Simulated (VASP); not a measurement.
Runs of VASP 6.6.1 on Mo. The structure is that of space group Fd-3m (No. 227), or close to it. The cells are those of the table. This isn't the form of Mo at room conditions, which is bcc.

```tsv
spin	cell	gap on the mesh (eV)	pressure (GPa)
collinear, zero start	a = 4.088 Å, angles 60.0°, 2 atoms	none	-5.1
off	a = 3.988 Å, angles 60.0°, 2 atoms	none	(a)
off	a = 4.088 Å, angles 60.0°, 2 atoms	none	-5.1
off	a = 4.055 Å, angles 60.0°, 2 atoms	none	-2.8
```

Alike in all rows: task electric field gradients; level PBE; potentials or basis VASP PAW PBE potentials, release 64 (Mo_sv); k mesh 11 × 11 × 11; cutoff (eV) 400; smearing fermi-dirac 0.05 eV.

Problem. Estimate the missing entries.

Solution. (a) 2.6.

Caveats: the cell stands under tension (at least some runs).

A k mesh can miss the band edges, and the runs leave out spin-orbit coupling on Mo.

A gap of «none» marks levels without a gap at the run's occupations.

Cost: 4 timed runs behind this (inputs of 2 atoms) took 25 to 99 s of wall time each, on one MPI rank of Intel Xeon 8481C. Launch command: `mpirun -np 1 vasp_std > vasp.out`. The hosts were shared, so the times are rough.
